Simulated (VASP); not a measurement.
# BN (R3m) in VASP: notebook, part 2 of 2

VASP 6.6.1. The steps go on from the part before.

## 3. Phonons, PBE+D3(BJ) (9.14 Å³/atom)

This run uses another cell than the first one, of 9.14 Å³/atom.

File INCAR:

```
  PREC = Accurate
  ENCUT = 520
  EDIFF = 1E-8
  ISMEAR = 0
  SIGMA = 0.01
  LREAL = F
  LASPH = T
  NELM = 100
  ALGO = Normal
  ISIF = 2
  LWAVE = F
  LCHARG = F
  GGA = PE
  IVDW = 12
  NBANDS = 11
  IBRION = 6
  NFREE = 2
  POTIM = 0.015
  NSW = 1
```

File KPOINTS:

```
regular mesh
0
Gamma
  12 12 12
```

File POSCAR:

```
BN
1.0
    1.2537211070      0.7238362186      3.3562400740
   -1.2537211070      0.7238362186      3.3562400740
    0.0000000000     -1.4476724372      3.3562400740
B N
1 1
Direct
    0.9996704986      0.9996704986      0.9996704986
    0.3327625014      0.3327625014      0.3327625014
```

Potentials or basis: VASP PAW PBE potentials, release 64 (B, N).

Run with:

```
cat potpaw_PBE.64/B/POTCAR potpaw_PBE.64/N/POTCAR > POTCAR
mpirun -np 1 vasp_std > vasp.out
```

OUTCAR:

```text
PREC = Accurate
   ENCUT = 520
   EDIFF = 1E-8
   ISMEAR = 0
   LREAL = F
   LASPH = T
   NELM = 100
   ISIF = 2
   GGA = PE
   IVDW = 12
   IBRION = 6
   NFREE = 2
   POTIM = 0.015
   NSW = 1
 IVDW          = 12

 ion  position               nearest neighbor table
   1  1.000  1.000  1.000-   2 1.45   2 1.45   2 1.45
   2  0.333  0.333  0.333-   1 1.45   1 1.45   1 1.45

  LATTYP: Found a trigonal (rhomboedric) cell.
 ALAT       =     3.6551474553
 COS(alpha) =     0.7646999243

  Lattice vectors:

 A1 = (   1.2537211070,   0.7238362186,   3.3562400740)
 A2 = (  -1.2537211070,   0.7238362186,   3.3562400740)
 A3 = (   0.0000000000,  -1.4476724372,   3.3562400740)

Analysis of symmetry for initial positions (statically):
=====================================================================
 Subroutine PRICEL returns:
 Original cell was already a primitive cell.

 Routine SETGRP: Setting up the symmetry group for a
 trigonal (rhombohedral) supercell.

 Subroutine GETGRP returns: Found  6 space group operations
 (whereof  6 operations were pure point group operations)
 out of a pool of 12 trial point group operations.

The static configuration has the point symmetry C_3v.

Analysis of symmetry for dynamics (positions and initial velocities):
=====================================================================
 Subroutine PRICEL returns:
 Original cell was already a primitive cell.

 Routine SETGRP: Setting up the symmetry group for a
 trigonal (rhombohedral) supercell.

 Subroutine GETGRP returns: Found  6 space group operations
 (whereof  6 operations were pure point group operations)
 out of a pool of 12 trial point group operations.

The dynamic configuration has the point symmetry C_3v.

 Subroutine INISYM returns: Found  6 space group operations
 (whereof  6 operations are pure point group operations),
[... 471 lines left out ...]
  free energy    TOTEN  =       -17.57973840 eV

  energy without entropy =      -17.57973840  energy(sigma->0) =      -17.57973840

 E-fermi :   2.2956     XC(G=0):  -9.9988

 val. band max:        2.1436143609   @ k =  -0.3333   0.3333   0.0000
 cond. band min:       6.4262061826   @ k =   0.5000   0.5000   0.0000
 fundamental gap:      4.2825918216
 Fermi energy:         2.2955524077

 k-point     1 :       0.0000    0.0000    0.0000
  band No.  band energies     occupation
      1     -15.5973      2.00000
      2      -1.9692      2.00000
      3       0.8562      2.00000
      4       0.8562      2.00000
      5       7.3396      0.00000
      6      13.7755      0.00000
      7      13.7755      0.00000
      8      15.2222      0.00000
      9      16.8136      0.00000
     10      27.9716      0.00000
     11      30.1743      0.00000
[... 309 lines left out ...]
 k-point    24 :      -0.4167    0.1667    0.0000
  band No.  band energies     occupation
      1     -12.1699      2.00000
      2      -6.4239      2.00000
      3      -3.2503      2.00000
      4       1.8405      2.00000
      5       7.2951      0.00000
      6      13.6628      0.00000
      7      15.6680      0.00000
      8      16.5619      0.00000
      9      19.9032      0.00000
     10      23.0739      0.00000
     11      25.2399      0.00000

 [... further k-points ...]

------------------------ aborting loop because EDIFF is reached ----------------------------------------

 Edisp (eV)   -0.27794

 E8    (eV) :    -0.0813
[... 25 lines left out ...]
  FREE ENERGIE OF THE ION-ELECTRON SYSTEM (eV)
  ---------------------------------------------------
  free  energy   TOTEN  =       -17.8576755806 eV

  energy  without entropy=      -17.8576755806  energy(sigma->0) =      -17.85767558

 INTERNAL STRAIN TENSORS FROM DISPLACED ATOMS
 ============================================

 INTERNAL STRAIN TENSOR FOR ION    1 for displacements in x,y,z  (eV/Angst):
          X           Y           Z          XY          YZ          ZX
  --------------------------------------------------------------------------------
  x     0.00000    -0.00000     0.00000   -12.25788    -0.00000    -0.00314
  y   -12.25788    12.25788     0.00000     0.00000    -0.00315     0.00000
  z     0.08336     0.08336    -0.38781     0.00000     0.00000     0.00000

 INTERNAL STRAIN TENSOR FOR ION    2 for displacements in x,y,z  (eV/Angst):
          X           Y           Z          XY          YZ          ZX
  --------------------------------------------------------------------------------
  x     0.00000     0.00000     0.00000    12.25161    -0.00000     0.00374
  y    12.25161   -12.25161     0.00000     0.00000     0.00374     0.00000
  z    -0.08235    -0.08235     0.38638     0.00000     0.00000     0.00000

 Eigenvectors and eigenvalues of the dynamical matrix
 ----------------------------------------------------

   1 f  =   40.493939 THz   254.430920 2PiTHz 1350.732398 cm-1   167.469398 meV
             X         Y         Z           dx          dy          dz
      0.000000  0.000000 10.065403     0.751181   -0.000000    0.000000
      0.000000  0.000000  3.350493    -0.660096   -0.000000    0.000000
[... 21 lines left out ...]
   6 f/i=    0.001708 THz     0.010735 2PiTHz    0.056988 cm-1     0.007066 meV
             X         Y         Z           dx          dy          dz
      0.000000  0.000000 10.065403     0.000000    0.000000   -0.660031
      0.000000  0.000000  3.350493     0.000000    0.000000   -0.751238

 ELASTIC MODULI CONTR FROM IONIC RELAXATION (kBar)
 Direction    XX          YY          ZZ          XY          YZ          ZX
 --------------------------------------------------------------------------------
 XX        -321.7322    321.6375      0.2212      0.0000     -0.0904      0.0000
 YY         321.6375   -321.7322      0.2212     -0.0000      0.0904     -0.0000
 ZZ           0.2212      0.2212     -1.0334      0.0000      0.0000      0.0000
 XY           0.0000     -0.0000      0.0000   -321.6849      0.0000     -0.0904
 YZ          -0.0904      0.0904      0.0000      0.0000     -0.0000      0.0000
 ZX           0.0000     -0.0000      0.0000     -0.0904      0.0000     -0.0000
 --------------------------------------------------------------------------------
```

Run time: 8.1 min. Hardware: 1 thread of Intel Xeon Platinum 8488C (Sapphire Rapids), shared host; peak memory 0.46 GiB.

What came out:

```
Highest phonon frequency at Γ, LO-TO splitting left out : 1351 cm⁻¹
Dispersion energy per atom                              : -0.139 eV
```

Phonon frequencies in cm⁻¹ (negative: imaginary):
| q point | frequencies |
| --- | --- |
| (0.000, 0.000, 0.000) | 0 0 0 753 1351 1351 |

## 4. Elastic constants, PBE+D3(BJ)

This run uses another cell than the first one, of 7.28 Å³/atom.

File INCAR:

```
SYSTEM = BN
PREC = Accurate
ENCUT = 600
EDIFF = 1E-8
ISMEAR = 0
SIGMA = 0.01
LREAL = .FALSE.
LASPH = .TRUE.
NELM = 100
ALGO = Normal
ISIF = 3
LWAVE = .FALSE.
LCHARG = .FALSE.
GGA = PE
IVDW = 12
IBRION = 6
NFREE = 2
POTIM = 0.015
NSW = 1
```

File KPOINTS:

```
Automatic mesh
0
G
  12 12 12
  0 0 0
```

File POSCAR:

```
BN
1.0
    1.2392272646      0.7154681948      2.7360316692
   -1.2392272646      0.7154681948      2.7360316692
    0.0000000000     -1.4309363896      2.7360316692
B N
1 1
Direct
    1.0009401607      1.0009401607      1.0009401607
    0.3314928393      0.3314928393      0.3314928393
```

Run with:

```
cat potpaw_PBE.64/B/POTCAR potpaw_PBE.64/N/POTCAR > POTCAR
mpirun -np 1 vasp_std > vasp.out
```

It took 16 min on 1 thread of Intel Xeon Platinum 8488C (Sapphire Rapids), shared host; peak memory 0.38 GiB.

Results (log left out):

```
Voigt bulk modulus                                      : 343 GPa
Highest phonon frequency at Γ, LO-TO splitting left out : 1415 cm⁻¹
Dispersion energy per atom                              : -0.180 eV
```

Phonon frequencies in cm⁻¹ (negative: imaginary):
| q point | frequencies |
| --- | --- |
| (0.000, 0.000, 0.000) | 0 0 0 673 1415 1415 |

Elastic tensor in Voigt notation (GPa, in the Cartesian axes of the cell as first typed):
```
1137  292   22   16    0    0
 292 1137   22  -16    0    0
  22   22  145    0    0    0
  16  -16    0   26    0    0
   0    0    0    0   26   16
   0    0    0    0   16  422
```

Clamped-ion elastic tensor (GPa):
```
1191  237   20   18    0    0
 237 1191   20  -18    0    0
  20   20  154    0    0    0
  18  -18    0   26    0    0
   0    0    0    0   26   18
   0    0    0    0   18  477
```

Note on the elastic constants: the cell is under a pressure of 14.9 GPa, the mean of the first three numbers on the first "in kB" line of OUTCAR. With IBRION = 6, VASP's tables follow a convention in which the nine constants of the upper-left block (C11, C12, …, C33) lack the cell's pressure, while stability, moduli and sound speeds follow from the slopes of stress against strain, which include it. So 14.9 GPa was added to those nine, and the others, such as C44, are unchanged. That makes C11 1137 GPa in place of 1122, and the Voigt bulk modulus 343 GPa in place of 328.

Caveat: the cell is under stress, which shifts elastic constants.

## 5. Elastic constants, PBE+D3(BJ)

This run uses another cell than the first one, of 8.32 Å³/atom.

File INCAR:

```
SYSTEM = BN
ALGO     = Normal         ! electronic algorithm
EDIFF    = 1E-8           ! SCF threshold, eV
ENCUT    = 600            ! plane-wave cutoff, eV
GGA      = PE             ! functional
IBRION   = 6              ! ionic algorithm
ISIF     = 3              ! what is computed and relaxed
ISMEAR   = 0              ! smearing method
IVDW     = 12             ! dispersion correction
LASPH    = .TRUE.         ! aspherical terms in the spheres
LCHARG   = .FALSE.        ! write CHGCAR
LREAL    = .FALSE.        ! projectors in reciprocal space
LWAVE    = .FALSE.        ! write WAVECAR
NELM     = 60             ! most SCF steps
NFREE    = 2            
NSW      = 1              ! ionic steps
POTIM    = 0.015          ! step
PREC     = Accurate       ! precision mode
SIGMA    = 0.01           ! smearing width, eV
```

File KPOINTS:

```
k-points
0
G
  12 12 12
  0 0 0
```

File POSCAR:

```
BN
1.0
    1.2496370479      0.7214782860      3.0766773540
   -1.2496370479      0.7214782860      3.0766773540
    0.0000000000     -1.4429565720      3.0766773540
B N
1 1
Direct
    0.9998909956      0.9998909956      0.9998909956
    0.3325420044      0.3325420044      0.3325420044
```

Run with:

```
cat potpaw_PBE.64/B/POTCAR potpaw_PBE.64/N/POTCAR > POTCAR
mpirun -np 1 vasp_std > vasp.out
```

Run time: 18 min. Hardware: 1 thread of Intel Xeon Platinum 8488C (Sapphire Rapids), shared host; peak memory 0.41 GiB.

The run converged. Its results:

* Voigt bulk modulus: 270 GPa
* Highest phonon frequency at Γ, LO-TO splitting left out: 1369 cm⁻¹
* Dispersion energy per atom: -0.155 eV

Phonon frequencies in cm⁻¹ (negative: imaginary):
```
              q point          frequencies
(0.000, 0.000, 0.000)  0 0 0 732 1369 1369
```

Elastic tensor in Voigt notation (GPa, in the Cartesian axes of the cell as first typed):
```
963 224   0   6   0   0
224 963   0  -6   0   0
  0   0  59   0   0   0
  6  -6   0   9   0   0
  0   0   0   0   9   6
  0   0   0   0   6 370
```

Clamped-ion elastic tensor (GPa):
```
1002  186    0    6    0    0
 186 1002    0   -6    0    0
   0    0   60    0    0    0
   6   -6    0    9    0    0
   0    0    0    0    9    6
   0    0    0    0    6  408
```

Note on the elastic constants: here the cell is under a pressure of 2.9 GPa, so 2.9 GPa was added to the nine constants of the upper-left block (C11, C12, …, C33). That makes C11 963 GPa in place of 960, and the Voigt bulk modulus 270 GPa in place of 268.

Caveat: the cell is under stress, which shifts elastic constants.
